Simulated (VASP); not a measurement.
Here is a VASP 6.6.1 calculation.

The input INCAR:

```
SYSTEM = I
PREC = Accurate
ENCUT = 520
EDIFF = 1E-6
ISMEAR = 0
SIGMA = 0.1
LREAL = .FALSE.
LASPH = .TRUE.
NELM = 80
ALGO = Normal
ISIF = 2
LWAVE = .FALSE.
LCHARG = .FALSE.
GGA = PE
NBANDS = 10
```

KPOINTS

```
regular mesh
0
G
  18 18 18
  0 0 0
```

File POSCAR:

```
I
1.0
   -1.6360243949      1.6360243949      4.4417122358
    1.6360243949     -1.6360243949      4.4417122358
    1.6360243949      1.6360243949     -4.4417122358
I
1
Direct
    0.0000000000      0.0000000000      0.0000000000
```

Potentials or basis: VASP PAW PBE potentials, release 64 (I).

Command:

```sh
$ cat potpaw_PBE.64/I/POTCAR > POTCAR
$ mpirun -np 1 vasp_std > vasp.out
```

(1) Estimate the pressure.

(2) Estimate the band gap on the k mesh.

## Answers

(1) -0.6 GPa.

(2) zero (an odd number of electrons rules out a gap without spin polarisation).

Caveat: the cell differs from its parent crystal (strained); spin-orbit coupling is left out, which moves the levels of the heavy elements; an odd number of electrons without spin polarisation forces a metal; a magnetic or distorted state may lie lower.

Run time: the PBE single point behind this needed 3.2 min of wall time on one MPI rank of AMD EPYC 9R45 (Zen 5). The host was shared, so the time is rough.
